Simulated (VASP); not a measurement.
Runs of VASP 6.6.1 on SiC (Moissanite 6O SiC). The structure is that of space group P6_3mc (No. 186), or close to it. The cells are those of the table. 

| task | cell | k mesh | gap on the mesh (eV) | pressure (GPa) | largest force (eV/Å) |
| --- | --- | --- | --- | --- | --- |
| single point | a = 3.080, b = 3.080, c = 15.273 Å, angles 90.0, 90.0, 120.0°, 12 atoms | 16 × 16 × 3 | 1.98 | 1.0 | 0.01 |
| single point | a = 3.080, b = 3.080, c = 14.819 Å, angles 90.0, 90.0, 120.0°, 12 atoms | 16 × 16 × 3 | (b) | 7.9 | - |
| electric field gradients | a = 3.080, b = 3.080, c = 15.122 Å, angles 90.0, 90.0, 120.0°, 12 atoms | 10 × 10 × 2 | 1.99 | 3.2 | (a) |
| electric field gradients | a = 3.038, b = 3.038, c = 14.918 Å, angles 90.0, 90.0, 120.0°, 12 atoms | 10 × 10 × 2 | 2.00 | 13.1 | 0.01 |
| single point | a = 3.080, b = 3.080, c = 15.122 Å, angles 90.0, 90.0, 120.0°, 12 atoms | 16 × 16 × 3 | 2.02 | 3.2 | - |
| relaxation of the atoms | atoms relaxed from a = 3.080, b = 3.080, c = 15.122 Å, angles 90.0, 90.0, 120.0°, 12 atoms | 10 × 10 × 2 | 2.02 | 3.2 | 0.02 |
| single point | a = 3.080, b = 3.080, c = 15.122 Å, angles 90.0, 90.0, 120.0°, 12 atoms | 10 × 10 × 2 | 2.02 | 3.2 | - |
| single point | a = 3.059, b = 3.059, c = 15.020 Å, angles 90.0, 90.0, 120.0°, 12 atoms | 16 × 16 × 3 | 2.01 | 7.9 | - |
| electric field gradients | a = 3.120, b = 3.120, c = 15.321 Å, angles 90.0, 90.0, 120.0°, 12 atoms | 10 × 10 × 2 | 2.03 | -5.0 | 0.01 |
| electric field gradients | a = 3.140, b = 3.140, c = 15.418 Å, angles 90.0, 90.0, 120.0°, 12 atoms | 10 × 10 × 2 | 2.03 | -8.6 | 0.02 |

Alike in all rows: level PBE; potentials or basis VASP PAW PBE potentials, release 64 (Si, C); no spin polarisation; cutoff (eV) 520; smearing fermi-dirac 0.02 eV.

Fill in the values left out.

(a) 1.11; (b) 1.92.

Caveats: forces of over 1 eV/Å act on the atoms, so gaps and moduli don't describe the material at rest (some runs).

A k mesh can miss the band edges.

Time and hardware: 10 timed runs behind this (inputs of 12 atoms) took 4 to 17 min of wall time each (median 5.2 min), on one MPI rank of various AMD EPYC and Intel Xeon processors, plus one NVIDIA H100 GPU for 2 of the runs. Of these: PBE single point (5 runs), 4 to 11 min each on one MPI rank; PBE relaxation, 17 min on one NVIDIA H100 GPU, with one MPI rank. Launch command: `mpirun -np 1 vasp_std > vasp.out`. Each time covers all that its run computed. The hosts and some GPUs were shared, so the times are rough.
